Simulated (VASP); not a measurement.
# CsH (I4mm) in VASP: a series of runs, part 2 of 2

VASP 6.6.1.

## Step 3: Single point, r2SCAN (atom 2 (H) moved by (-0.300, +0.000) A along x and z)

Input file POSCAR:

```
CsH
1.0
    0.0000000000      3.1880000000      3.1880000000
    3.1880000000      0.0000000000      3.1880000000
    3.1880000000      3.1880000000      0.0000000000
Cs H
1 1
Direct
    0.0000000000      0.0000000000      0.0000000000
    0.5470514429      0.4529485571      0.4529485571
```

Input file INCAR.step1:

```
SYSTEM = CsH
PREC = Accurate ; ENCUT = 550
ISMEAR = 0 ; SIGMA = 0.05
LREAL = .False. ; LASPH = .True.
NELM = 120 ; NBANDS = 12
GGA = PE ; ALGO = Normal
EDIFF = 1E-5 ; LWAVE = .True.
LCHARG = .False. ; GGA_COMPAT = .False.
```

Input file INCAR.step2:

```
SYSTEM = CsH
PREC = Accurate ; ENCUT = 550
EDIFF = 1E-6 ; ISMEAR = 0
SIGMA = 0.05 ; LREAL = .False.
LASPH = .True. ; NELM = 120
ALGO = Normal ; ISIF = 2
LWAVE = .False. ; LCHARG = .False.
METAGGA = R2SCAN ; LMIXTAU = .True.
NBANDS = 12 ; ISTART = 1
GGA_COMPAT = .False.
```

Input file KPOINTS:

```
Automatic mesh
0
Gamma
  6 6 6
  0 0 0
```

Potentials or basis: VASP PAW PBE potentials, release 64 (Cs_sv, H).

On the command line:

```
> cat potpaw_PBE.64/Cs_sv/POTCAR potpaw_PBE.64/H/POTCAR > POTCAR
> cp INCAR.step1 INCAR
> mpirun -np 1 vasp_std > vasp.out
> cp INCAR.step2 INCAR
> mpirun -np 1 vasp_std > vasp.out
```

OUTCAR:

```text
SYSTEM = CsH
   PREC = Accurate
   ENCUT = 550
   EDIFF = 1E-6
   ISMEAR = 0
   LREAL = .False.
   LASPH = .True.
   NELM = 120
   ISIF = 2
   METAGGA = R2SCAN
   ISTART = 1

 ion  position               nearest neighbor table
   1  0.000  0.000  0.000-
   2  0.547  0.453  0.453-

  LATTYP: Found a face centered cubic cell.
 ALAT       =     6.3760000000

  Lattice vectors:

 A1 = (   0.0000000000,   3.1880000000,   3.1880000000)
 A2 = (   3.1880000000,   0.0000000000,   3.1880000000)
 A3 = (   3.1880000000,   3.1880000000,   0.0000000000)

Analysis of symmetry for initial positions (statically):
=====================================================================
 Subroutine PRICEL returns:
 Original cell was already a primitive cell.

 Routine SETGRP: Setting up the symmetry group for a
 face centered cubic supercell.

 Subroutine GETGRP returns: Found  8 space group operations
 (whereof  8 operations were pure point group operations)
 out of a pool of 48 trial point group operations.

The static configuration has the point symmetry C_4v.

Analysis of symmetry for dynamics (positions and initial velocities):
=====================================================================
 Subroutine PRICEL returns:
 Original cell was already a primitive cell.

 Routine SETGRP: Setting up the symmetry group for a
 face centered cubic supercell.

 Subroutine GETGRP returns: Found  8 space group operations
 (whereof  8 operations were pure point group operations)
 out of a pool of 48 trial point group operations.

The dynamic configuration has the point symmetry C_4v.

 Subroutine INISYM returns: Found  8 space group operations
 (whereof  8 operations are pure point group operations),
 and found     1 'primitive' translations

----------------------------------------------------------------------------------------

[... 119 lines left out ...]
   AEXX    =    0.0000 exact exchange contribution
   IVDW    =     0    specifies the selected vdW correction
   LEPSILON=     F    determine dielectric tensor
   LRPA    =     F    only Hartree local field effects (RPA)
 non-spin polarized calculation
 Gauss-broadening in eV      SIGMA  =   0.05
  energy-cutoff  :      550.00
  volume of cell :       64.80
 maximum number of plane-waves:      1917
 NGX is ok and might be reduce to    36

 number of electron       9.9999998 magnetization

 Free energy of the ion-electron system (eV)
  ---------------------------------------------------
  ext. energy  EPLUGINS =         0.00000000
  ---------------------------------------------------
  free energy    TOTEN  =       -28.95854349 eV

  energy without entropy =      -28.95854349  energy(sigma->0) =      -28.95854349

 E-fermi :   0.0972     XC(G=0):  -7.5484

 val. band max:       -0.1388026617   @ k =   0.5000   0.0000   0.0000
 cond. band min:       2.5953022307   @ k =   0.5000   0.0000   0.0000
 fundamental gap:      2.7341048924
 Fermi energy:         0.0972495204

 k-point     1 :       0.0000    0.0000    0.0000
  band No.  band energies     occupation
      1     -22.1701      2.00000
      2      -8.2608      2.00000
      3      -8.2608      2.00000
      4      -8.2546      2.00000
      5      -1.7475      2.00000
      6       5.5628      0.00000
      7       5.5628      0.00000
      8       5.5815      0.00000
      9       6.0956      0.00000
     10       7.4672      0.00000
     11       7.4883      0.00000
     12       9.1212      0.00000
[... 331 lines left out ...]
 k-point    24 :       0.1667    0.5000    0.3333
  band No.  band energies     occupation
      1     -22.0824      2.00000
      2      -8.8761      2.00000
      3      -8.5712      2.00000
      4      -8.4254      2.00000
      5      -0.7051      2.00000
      6       4.0863      0.00000
      7       4.1095      0.00000
      8       6.1588      0.00000
      9       7.3407      0.00000
     10       8.3614      0.00000
     11       9.3905      0.00000
     12      10.6049      0.00000

 [... further k-points ...]

------------------------ aborting loop because EDIFF is reached ----------------------------------------

  FORCE on cell =-STRESS in cart. coord.  units (eV):
  Direction    XX          YY          ZZ          XY          YZ          ZX
  --------------------------------------------------------------------------------------
  -------------------------------------------------------------------------------------
  Total        0.3711971     -0.0258376     -0.0258376      0.0000000     -0.0000000      0.0000000
  in kB        9.1776221     -0.6388193     -0.6388193      0.0000000     -0.0000000      0.0000000
  external PRESSURE =       2.6333278 kB  Pullay stress =       0.0000000 kB

 VOLUME and BASIS-vectors are now :
 -----------------------------------------------------------------------------
  energy-cutoff  :      550.00
  volume of cell :       64.80
      direct lattice vectors                 reciprocal lattice vectors
     0.000000000  3.188000000  3.188000000    -0.156838143  0.156838143  0.156838143
     3.188000000  0.000000000  3.188000000     0.156838143 -0.156838143  0.156838143
     3.188000000  3.188000000  0.000000000     0.156838143  0.156838143 -0.156838143

 POSITION                                       TOTAL-FORCE (eV/Angst)
 -----------------------------------------------------------------------------------
      0.00000      0.00000      0.00000        -0.220808      0.000000      0.000000
      2.88800      3.18800      3.18800         0.220808      0.000000      0.000000
 -----------------------------------------------------------------------------------
    total drift:                               -0.000051     -0.000000     -0.000000

  FREE ENERGIE OF THE ION-ELECTRON SYSTEM (eV)
  ---------------------------------------------------
  free  energy   TOTEN  =       -28.9585434858 eV

  energy  without entropy=      -28.9585434858  energy(sigma->0) =      -28.95854349
```

OUTCAR.step1:

```text
SYSTEM = CsH
   PREC = Accurate
   ENCUT = 550
   ISMEAR = 0
   LREAL = .False.
   LASPH = .True.
[... 584 lines left out ...]
      0.00000      0.00000      0.00000        -0.191395      0.000000      0.000000
      2.88800      3.18800      3.18800         0.191395      0.000000      0.000000
 -----------------------------------------------------------------------------------
    total drift:                                0.000094      0.000000      0.000000

  FREE ENERGIE OF THE ION-ELECTRON SYSTEM (eV)
  ---------------------------------------------------
  free  energy   TOTEN  =        -4.5237538739 eV

  energy  without entropy=       -4.5237538739  energy(sigma->0) =       -4.52375387
```

Wall time 65 s (1 thread of Intel Xeon 8481C, shared host); peak memory 0.22 GiB.

Results:

```yaml
Free_energy: -28.9585 eV
Pressure: 0.3 GPa
Largest_force: 0.221 eV/Å
Band_gap_on_the_k_mesh: 2.73 eV
```

Forces on the atoms (eV/Å):
```
Cs  -0.221  0.000  0.000
H    0.221  0.000  0.000
```

Caveat: the cell differs from its parent crystal (atom 2 (H) moved by (-0.300, +0.000) A along x and z); the PAW data sets were made with another functional, which shifts forces and pressure a little; spin-orbit coupling is left out, which moves the levels of the heavy elements. A k mesh can miss the band edges.
